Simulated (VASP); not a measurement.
YbRu3, 4 atoms in the cell. The structure is cubic, space group Pm-3m (No. 221). The conventional cell has a = 4.001 Å, b = 4.001 Å, c = 4.001 Å, α = 90.00°, β = 90.00°, γ = 90.00°. Yb (site symmetry m-3m) has 12 Ru at 2.83 Å within 3.7 Å. Ru (site symmetry 4/mmm) has 4 Yb at 2.83 Å and 8 Ru at 2.83 Å within 3.7 Å. 

```yaml
Program: VASP 6.6.1
Task: single point
Functional: PBEsol
Potentials_or_basis: VASP PAW PBE potentials, release 64 (Yb, Ru_pv)
Cutoff: 690 eV
k_mesh: 8 × 8 × 8
Occupations: gaussian, width 0.05 eV
Spin: no spin polarisation
Dipole_correction: no
Second_try: not_converged
Further_INCAR_settings: ALGO = All; EDIFF = 1e-06; NBANDS = 41
```

Potentials or basis: VASP PAW PBE potentials, release 64 (Yb, Ru_pv).

The run is started by

```sh
$ cat potpaw_PBE.64/Yb/POTCAR potpaw_PBE.64/Ru_pv/POTCAR > POTCAR
$ mpirun -np 4 vasp_std > vasp.out
```

Hardware: 4 MPI ranks on Intel(R) Xeon(R) Platinum 8488C (Sapphire Rapids), with other jobs on the host.

Q: Estimate the wall time of this run.

A: It took 98 s on 4 MPI ranks on Intel(R) Xeon(R) Platinum 8488C (Sapphire Rapids), on a shared host, peak memory 0.41 GiB a rank. Counts: scf iterations 65, k points 35.
